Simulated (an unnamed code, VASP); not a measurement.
**One calculation of HfH3Cl, two programs**

```xyz
10
Lattice="1.7139 -6.3021 0.0000 1.7139 6.3021 0.0000 0.0000 0.0000 7.0768" Properties=species:S:1:pos:R:3 pbc="T T T"
Hf    0.0000    0.0000    0.0000
Hf    0.0000    0.0000    3.5384
H     1.7139   -5.3566    5.3076
H     1.7139    5.3566    1.7692
H     1.7139   -0.9573    0.4408
H     1.7139    0.9573    3.9792
H     1.7139   -0.9573    3.0976
H     1.7139    0.9573    6.6360
Cl    1.7139    4.4912    5.3076
Cl    1.7139   -4.4912    1.7692
```

Alike in both runs: functional PBE; k mesh 10 × 10 × 6; occupations gaussian, width 0.1 eV; no spin polarisation.

The unnamed code relaxed the structure, and its values are those at the end. VASP's run is a single point on that final structure, the one shown.

```csv
,VASP,unnamed code
version,VASP 6.6.1,unnamed code
potentials or method,"VASP PAW PBE potentials, release 64 (Hf_pv, H, Cl)","scalar-relativistic, plane waves, PAW"
plane-wave cutoff (eV),520,420
valence electrons in the cell,40,72
```

```tsv
	VASP	unnamed code	unnamed code less VASP
gap on the k mesh at the Fermi level (eV)	none	none	-
pressure (GPa)	-0.5	0.0	+0.50
rms of the force components (eV/Å)	0.022	0.000	-0.0216
```

A gap of «none» marks a metal or a gap that the smearing closes. VASP's potentials hold 40 valence electrons a cell and the unnamed code's 72, so a difference there can come from the potentials and not from the codes.

Neither program's run includes spin-orbit coupling.

How long it took:

|  | unnamed code | VASP |
| --- | --- | --- |
| wall time | 288 s | not given |
| run on | 1 thread | 1 core |
| processor | Intel Xeon 6975P-C (Granite Rapids) | AMD EPYC 9R45 (Zen 5) |
| launch command | `dft run input.yaml --threads 1 --pin off --max-ram 2560MiB --backend cpu --events-out ev --progress --plain --runs-dir out` | `mpirun -np 1 vasp_std > vasp.out` |

Each run was timed once on a shared host, so it is rough. The unnamed code's time covers its whole relaxation, of 11 steps. The unnamed code was a development build.
